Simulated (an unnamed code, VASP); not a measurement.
**One calculation of Sr, two programs**

File INCAR:

```
SYSTEM = Sr
  PREC = Accurate
  ENCUT = 520
  EDIFF = 1E-7
  ISMEAR = 0
  SIGMA = 0.15
  LREAL = .FALSE.
  LASPH = .TRUE.
  NELM = 80
  ALGO = Fast
  ISIF = 2
  LWAVE = .FALSE.
  LCHARG = .FALSE.
  GGA = PS
  NBANDS = 17
```

File KPOINTS:

```
Automatic mesh
0
G
  12 12 8
  0 0 0
```

POSCAR

```
Sr
1.0
    4.3100002207      0.0000000000      0.0000000000
   -2.1550001104      3.7325696814      0.0000000000
    0.0000000000      0.0000000000      6.7680000000
Sr
2
Direct
    0.3333333333      0.6666666667      0.2500000000
    0.6666666667      0.3333333333      0.7500000000
```

Input for the unnamed code:

```yaml
crystal:
  lattice:
    - [4.3100002207, 0.0, 0.0]
    - [-2.1550001104, 3.7325696814, 0.0]
    - [0.0, 0.0, 6.768]
  atoms:
    - { symbol: Sr, position: [0.3333333333, 0.6666666667, 0.25] }
    - { symbol: Sr, position: [0.6666666667, 0.3333333333, 0.75] }
basis:
  ecutwfc: 420
kpoints:
  mp_grid: { grid: [12, 12, 8] }
hamiltonian:
  xc: pbesol
scf:
  occupations: { method: gaussian, width: 0.15 }
output:
  forces: true
  stress: true
  eigenvalues: true
```

Change from the starting cell: strain +0.000 along x and y, -0.040 along z, atoms carried along.

Alike in both runs: task single point; functional PBEsol; k mesh 12 × 12 × 8; occupations gaussian, width 0.15 eV; no spin polarisation.

|  | VASP | unnamed code |
| --- | --- | --- |
| version | VASP 6.6.1 | unnamed code |
| potentials or method | VASP PAW PBE potentials, release 64 (Sr_sv) | scalar-relativistic, plane waves, PAW |
| plane-wave cutoff (eV) | 520 | 420 |
| valence electrons in the cell | 20 | 20 |

|  | VASP | unnamed code | unnamed code less VASP |
| --- | --- | --- | --- |
| gap on the k mesh at the Fermi level (eV) | none | none | - |
| pressure (GPa) | -0.4 | -0.4 | -0.01 |
| traceless stress, the component that is largest in VASP (GPa) | 0.58 | 0.58 | -0.002 |

VASP's potentials were made for PBE, not for PBEsol. A gap of «none» marks a metal or a gap that the smearing closes. With one functional, cell and mesh, what is left measures potentials, basis and numerics.

How long it took:

|  | unnamed code | VASP |
| --- | --- | --- |
| wall time | 8.3 s | not given |
| run on | 1 thread | 1 core |
| processor | Arm Neoverse V1 | Intel Xeon 8259CL |
| launch command | `dft run input.yaml --threads 1 --pin off --max-ram 2560MiB --backend cpu --events-out ev --progress --plain --runs-dir out` | `mpirun -np 1 vasp_std > vasp.out` |

Each run was timed once on a host shared with other jobs, which can slow it. A run may also have computed things that aren't shown. The unnamed code was a development build.
